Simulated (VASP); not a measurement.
Here is a VASP 6.6.1 calculation.

File INCAR:

```
SYSTEM = SrO
PREC     = Accurate       ! precision mode
ENCUT    = 600            ! plane-wave cutoff, eV
EDIFF    = 1E-6           ! SCF threshold, eV
ISMEAR   = 0              ! smearing method
SIGMA    = 0.02           ! smearing width, eV
LREAL    = .FALSE.        ! projectors in reciprocal space
LASPH    = .TRUE.         ! aspherical terms in the spheres
NELM     = 120            ! most SCF steps
ALGO     = Normal         ! electronic algorithm
ISIF     = 2              ! what is computed and relaxed
LWAVE    = .FALSE.        ! write WAVECAR
LCHARG   = .TRUE.         ! write CHGCAR
LELF     = .TRUE.         ! ELF
LVHAR    = .TRUE.       
NBANDS   = 15             ! bands
GGA_COMPAT= .FALSE.
```

File KPOINTS:

```
Automatic mesh
0
G
  8 8 8
  0 0 0
```

The input POSCAR:

```
SrO
1.0
    0.0000000000      2.4806395663      2.4806395663
    2.4806395663      0.0000000000      2.4806395663
    2.4806395663      2.4806395663      0.0000000000
Sr O
1 1
Direct
    0.0000000000      0.0000000000      0.0000000000
    0.5000000000      0.5000000000      0.5000000000
```

Potentials or basis: VASP PAW LDA potentials, release 64 (Sr_sv, O).

Run with:

```sh
$ cat potpaw_LDA.64/Sr_sv/POTCAR potpaw_LDA.64/O/POTCAR > POTCAR
$ mpirun -np 1 vasp_std > vasp.out
```

**Question.** Predict the band gap on the k mesh.

**Answer.** 2.98 eV.

**Question.** Estimate the pressure.

**Answer.** 8.4 GPa.

Caveat: the cell stands under pressure. A hybrid or GW would open this gap; LDA tends to underestimate it.

Timing: the LDA single point behind this (2 atoms in its input) took 12 s of wall time on one MPI rank of Intel Xeon (Emerald Rapids). The host was shared with other jobs, which can slow a run.
